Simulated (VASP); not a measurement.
Write the native input for VASP 6.6.1 that does the following.

* Task: single point
* Functional: PBEsol
* Potentials or basis: VASP PAW PBE potentials, release 64 (Ta_pv, Te)
* Cutoff: 520 eV
* k mesh: 8 × 8 × 8
* Occupations: gaussian, width 0.05 eV
* Spin: collinear spin
* Starting moments: [1.29, 0.0] μB
* Dipole correction: no
* Further INCAR settings: ALGO = Normal; EDIFF = 1e-06; NBANDS = 20

The structure of TaTe lies in POSCAR:

```
TaTe
1.0
    0.0000000000      3.1168534336      3.1168534336
    3.1168534336      0.0000000000      3.1168534336
    3.1168534336      3.1168534336      0.0000000000
Ta Te
1 1
Direct
    0.0128334556     -0.0128334556      0.0128334556
    0.2500000000      0.2500000000      0.2500000000
```

This cell differs from its parent crystal: atom 1 (Ta) moved 0.08 Å along y.

The input as run:

INCAR

```
SYSTEM = TaTe
PREC     = Accurate       ! precision mode
ENCUT    = 520            ! plane-wave cutoff, eV
EDIFF    = 1E-6           ! SCF threshold, eV
ISMEAR   = 0              ! smearing method
SIGMA    = 0.05           ! smearing width, eV
LREAL    = .FALSE.        ! projectors in reciprocal space
LASPH    = .TRUE.         ! aspherical terms in the spheres
NELM     = 150            ! most SCF steps
ALGO     = Normal         ! electronic algorithm
ISIF     = 2              ! what is computed and relaxed
LWAVE    = .FALSE.        ! write WAVECAR
LCHARG   = .FALSE.        ! write CHGCAR
ISPIN    = 2              ! spin polarisation
MAGMOM   = 1.29 0         ! initial moments
LORBIT   = 11             ! projections on sites
LMAXMIX  = 4              ! l up to which the mixer works
GGA      = PS             ! functional
NBANDS   = 20             ! bands
```

KPOINTS

```
Automatic mesh
0
G
  8 8 8
  0 0 0
```

Potentials or basis: VASP PAW PBE potentials, release 64 (Ta_pv, Te).

Run with:

```bash
$ cat potpaw_PBE.64/Ta_pv/POTCAR potpaw_PBE.64/Te/POTCAR > POTCAR
$ mpirun -np 1 vasp_std > vasp.out
```

Results of the run:

| Quantity | Value |
| --- | --- |
| Pressure | 0.2 GPa |
| Largest force | 0.821 eV/Å |
| Net moment | 1.92 μB per cell |
| Site moments | Ta +1.30; Te -0.02 μB |
| Valence electrons inside the program's atomic spheres | Ta 8.82; Te 3.54 |

Caveat: the cell differs from its parent crystal (atom 1 (Ta) moved 0.08 Å along y); the PAW data sets were made with another functional, which shifts forces and pressure a little.

It took 4.5 min on 1 thread of Intel(R) Xeon(R) Platinum 8488C (Sapphire Rapids), with other jobs on the host, peak memory 0.36 GiB.
